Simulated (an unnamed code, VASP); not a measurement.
## LiTa4O in VASP and in the unnamed code

INCAR

```
SYSTEM = LiTa4O
PREC = Accurate
ENCUT = 520
EDIFF = 1E-7
ISMEAR = 0
SIGMA = 0.1
LREAL = .FALSE.
LASPH = .TRUE.
NELM = 150
ALGO = Normal
ISIF = 2
LWAVE = .FALSE.
LCHARG = .TRUE.
ISPIN = 2
MAGMOM = 0 1 1 1 1 0
LORBIT = 11
LMAXMIX = 4
GGA = PE
LELF = .TRUE.
LVHAR = .TRUE.
NBANDS = 40
```

The input KPOINTS:

```
regular mesh
0
G
  6 6 2
  0 0 0
```

File POSCAR:

```
LiTa4O
1.0
    2.8583504100      0.0000000000      0.0000000000
   -1.4291752000      2.4754040600      0.0000000000
    0.0000000000      0.0000000000     11.3282198900
Li Ta O
1 4 1
Direct
    0.0000000000      0.0000000000      0.5000000000
    0.6666666700      0.3333333300      0.6276410200
    0.0000000000      0.0000000000      0.8771510100
    0.0000000000      0.0000000000      0.1228489900
    0.6666666700      0.3333333300      0.3723589800
    0.6666666700      0.3333333300      0.0000000000
```

Input for the unnamed code:

```yaml
crystal:
  lattice:
    - [2.85835041, 0.0, 0.0]
    - [-1.4291752, 2.47540406, 0.0]
    - [0.0, 0.0, 11.32821989]
  atoms:
    - { symbol: Li, position: [0.0, 0.0, 0.5] }
    - { symbol: Ta, position: [0.66666667, 0.33333333, 0.62764102], spin: 1.0 }
    - { symbol: Ta, position: [0.0, 0.0, 0.87715101], spin: 1.0 }
    - { symbol: Ta, position: [0.0, 0.0, 0.12284899], spin: 1.0 }
    - { symbol: Ta, position: [0.66666667, 0.33333333, 0.37235898], spin: 1.0 }
    - { symbol: O, position: [0.66666667, 0.33333333, 0.0] }
basis:
  ecutwfc: 420
kpoints:
  mp_grid: { grid: [6, 6, 2] }
hamiltonian:
  xc: pbe
scf:
  occupations: { method: gaussian, width: 0.1 }
  lower_state_search: "off"
output:
  forces: true
  stress: true
  eigenvalues: true
  populations: true
magnetization:
  spin_polarized: true
```

Change from the starting cell: species swapped into the NbWSe4 type (P-6m2, No. 187).

Alike in both runs: task single point; functional PBE; k mesh 6 × 6 × 2; occupations gaussian, width 0.1 eV; collinear spin.

```csv
,VASP,unnamed code
version,VASP 6.6.1,unnamed code
potentials or method,"VASP PAW PBE potentials, release 64 (Li_sv, Ta_pv, O)","scalar-relativistic, plane waves, PAW"
plane-wave cutoff (eV),520,420
valence electrons in the cell,53,61
```

```csv
,VASP,unnamed code,unnamed code less VASP
gap on the k mesh at the Fermi level (eV),none,none,-
rms of the force components (eV/Å),2.891,2.877,-0.0148
net moment per atom (μB),0.00,0.00,0.000
```

Atom by atom the forces differ by 0.023 eV/Å (rms over components). A gap of «none» marks a metal or a gap that the smearing closes. VASP's potentials hold 53 valence electrons a cell and the unnamed code's 61, so a difference there can come from the potentials and not from the codes. The unnamed code's warnings: seeded moment not kept.

The k mesh is coarse, so the values compare programs but aren't converged. Spin-orbit coupling is off throughout. Noted on VASP's run: the cutoff is under 1.25 times that of the potentials, so the pressure is a little rough.

Cost of the runs:

- unnamed code: 19 s of wall time on 1 thread of an Arm Neoverse V2, started by `dft run input.yaml --threads 1 --pin off --max-ram 2560MiB --backend cpu --events-out ev --progress --plain --runs-dir out`.

Each run was timed once on a host shared with other jobs, which can slow it. A time includes anything else that the run computed. The unnamed code was a development build.
